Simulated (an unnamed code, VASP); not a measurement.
# Ge: VASP beside the unnamed code

INCAR

```
  ALGO = Normal
  EDIFF = 1E-6
  ENCUT = 500
  GGA = PE
  GGA_COMPAT = F
  ISIF = 2
  ISMEAR = 0
  LASPH = T
  LCHARG = T
  LELF = T
  LREAL = F
  LVHAR = T
  LWAVE = F
  NBANDS = 36
  NELM = 120
  PREC = Accurate
  SIGMA = 0.1
```

The input KPOINTS:

```
k-points
0
Gamma
  4 4 4
```

The input POSCAR:

```
Ge
1.0
    3.9840193314      0.0000000000      0.0000000000
    0.0000000000      5.6342541952      0.0000000000
    0.0000000000      0.0000000000      4.1475077278
Ge
4
Direct
    0.0000000000      0.0000000000      0.0000000000
    0.5000000000      0.2500000000      0.0000000000
    0.5000000000      0.5000000000      0.5000042000
    0.0000000000      0.7500000000      0.5000042000
```

Input for the unnamed code:

```yaml
crystal:
  lattice:
    - [3.9840193332, 0.0, 0.0]
    - [0.0, 5.6342541978, 0.0]
    - [0.0, 0.0, 4.1475077241]
  atoms:
    - { symbol: Ge, position: [0.0, 0.0, 0.0] }
    - { symbol: Ge, position: [0.5, 0.25, 0.0] }
    - { symbol: Ge, position: [0.5, 0.5, 0.5000042] }
    - { symbol: Ge, position: [0.0, 0.75, 0.5000042] }
basis:
  ecutwfc: 420
kpoints:
  mp_grid: { grid: [4, 4, 4] }
hamiltonian:
  xc: pbe
  pseudopotentials: { kind: paw, paw: { folder: soft_1 } }
scf:
  occupations: { method: gaussian, width: 0.1 }
output:
  forces: true
  stress: true
  eigenvalues: true
```

Alike in both runs: task single point; functional PBE; k mesh 4 × 4 × 4; occupations gaussian, width 0.1 eV; no spin polarisation.

```csv
,VASP,unnamed code
version,VASP 6.6.1,unnamed code
potentials or method,"VASP PAW PBE potentials, release 64 (Ge_d)","scalar-relativistic, plane waves, PAW"
plane-wave cutoff (eV),500,420
valence electrons in the cell,56,56
```

```csv
,VASP,unnamed code,unnamed code less VASP
gap on the k mesh at the Fermi level (eV),none,none,-
pressure (GPa),2.2,2.3,+0.15
"traceless stress, the component that is largest in VASP (GPa)",3.05,3.06,+0.009
rms of the force components (eV/Å),0.214,0.216,+0.0012
```

Atom by atom the forces differ by 0.001 eV/Å (rms over components). A gap of «none» marks a metal or a gap that the smearing closes. The unnamed code's warnings: structure snapped to symmetry.

The k mesh is coarse, so the values compare programs but aren't converged.

Cost of the runs:

- unnamed code: 0.82 s of wall time on 6 threads of an Intel Xeon 6975P-C (Granite Rapids), started by `dft run input.yaml --threads 6 --pin off --max-ram 18432MiB --backend cpu --events-out ev --progress --plain --runs-dir out`.

Each run was timed once on a shared host, so it is rough. A run may also have computed things that aren't shown. The unnamed code was a development build.
